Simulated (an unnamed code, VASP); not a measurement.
## One calculation of YMn2, two programs

```
CELL_PARAMETERS angstrom
0.00000 3.83000 3.83000
3.83000 0.00000 3.83000
3.83000 3.83000 0.00000
ATOMIC_POSITIONS crystal
Y 0.50000 0.50000 0.50000
Y 0.75000 0.75000 0.75000
Mn 0.12500 0.12500 0.12500
Mn 0.62500 0.12500 0.12500
Mn 0.12500 0.12500 0.62500
Mn 0.12500 0.62500 0.12500
```

Alike in both runs: task single point; functional PBEsol; k mesh 8 × 8 × 8; occupations gaussian, width 0.1 eV; collinear spin.

|  | VASP | unnamed code |
| --- | --- | --- |
| version | VASP 6.6.1 | unnamed code |
| potentials or method | VASP PAW PBE potentials, release 64 (Y_sv, Mn_pv) | scalar-relativistic, plane waves, PAW |
| plane-wave cutoff (eV) | 520 | 420 |
| valence electrons in the cell | 74 | 82 |

|  | VASP | unnamed code | unnamed code less VASP |
| --- | --- | --- | --- |
| gap on the k mesh at the Fermi level (eV) | none | none | - |
| pressure (GPa) | -21.6 | -10.0 | +11.63 |
| net moment per atom (μB) | 0.00 | 0.73 | +0.733 |
| size of the moment on the site where the two differ most (μB) | 0.00 | 3.07 | +3.068 |

The net moments are unlike, so the other rows may belong to different states. VASP's potentials were made for PBE, not for PBEsol. Site moments also hang on the region over which each program counts them. A gap of «none» marks a metal or a gap that the smearing closes. VASP's potentials hold 74 valence electrons a cell and the unnamed code's 82, so a difference there can come from the potentials and not from the codes. The unnamed code's warnings: given order left, seeded moment not kept, stability check not made.

How long it took:

|  | VASP | unnamed code |
| --- | --- | --- |
| wall time | not given | 6.3 min |
| run on | 1 core | 1 thread |
| processor | Intel Xeon Platinum 8488C (Sapphire Rapids) | Intel Xeon Platinum 8375C (Ice Lake) |
| launch command | `mpirun -np 1 vasp_std > vasp.out` | `dft run input.yaml --threads 1 --pin off --max-ram 2560MiB --backend cpu --events-out ev --progress --plain --runs-dir out` |

Each time is that of a single run on a host shared with other jobs, which can slow it. A run may also have computed things that aren't shown. The unnamed code was a development build. These times show the scale of the cost.
